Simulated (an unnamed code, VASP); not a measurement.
## Ge: VASP beside the unnamed code

```xyz
6
Lattice="2.7411 -2.8463 0.0000 2.7411 2.8463 0.0000 -0.9940 0.0000 6.2181" Properties=species:S:1:pos:R:3 pbc="T T T"
Ge    1.2993    0.8375    2.3508
Ge    3.6859    0.8375    0.7582
Ge    3.1889   -0.8375    3.8673
Ge    0.8023   -0.8375    5.4599
Ge    1.3705    1.4231    0.0000
Ge    0.8736   -1.4231    3.1091
```

Alike in both runs: task relaxation of cell and atoms; functional PBE; k mesh 4 × 4 × 4; occupations gaussian, width 0.1 eV; no spin polarisation.

|  | VASP | unnamed code |
| --- | --- | --- |
| version | VASP 6.6.1 | unnamed code |
| potentials or method | VASP PAW PBE potentials, release 64 (Ge_d), cutoff 600 eV | scalar-relativistic, plane waves, PAW |
| valence electrons in the cell | 84 | 84 |

The unnamed code gave:

| Item | Value |
| --- | --- |
| gap on the k mesh at the Fermi level, each at its own relaxed structure (eV) | none |
| relaxed volume (Å³/atom) | 20.66 |
| relaxed cell length with the largest relative difference (Å) | 4.241 |

Estimate VASP's values.

gap on the k mesh at the Fermi level, each at its own relaxed structure (eV): none; relaxed volume (Å³/atom): 20.56; relaxed cell length with the largest relative difference (Å): 4.229.

A gap of «none» marks a metal or a gap that the smearing closes.

The k mesh is coarse, so the values compare programs but aren't converged. Noted on VASP's run: the volume moved by over 15 %.

Cost of the runs:

- unnamed code: 250 s of wall time on 1 thread of an Arm Neoverse N1, started by `dft run input.yaml --threads 1 --pin off --max-ram 2560MiB --backend cpu --events-out ev --progress --plain --runs-dir out`.

Each run was timed once on a shared host, so it is rough. The unnamed code's time covers its whole relaxation, of 16 steps. The unnamed code was a development build.
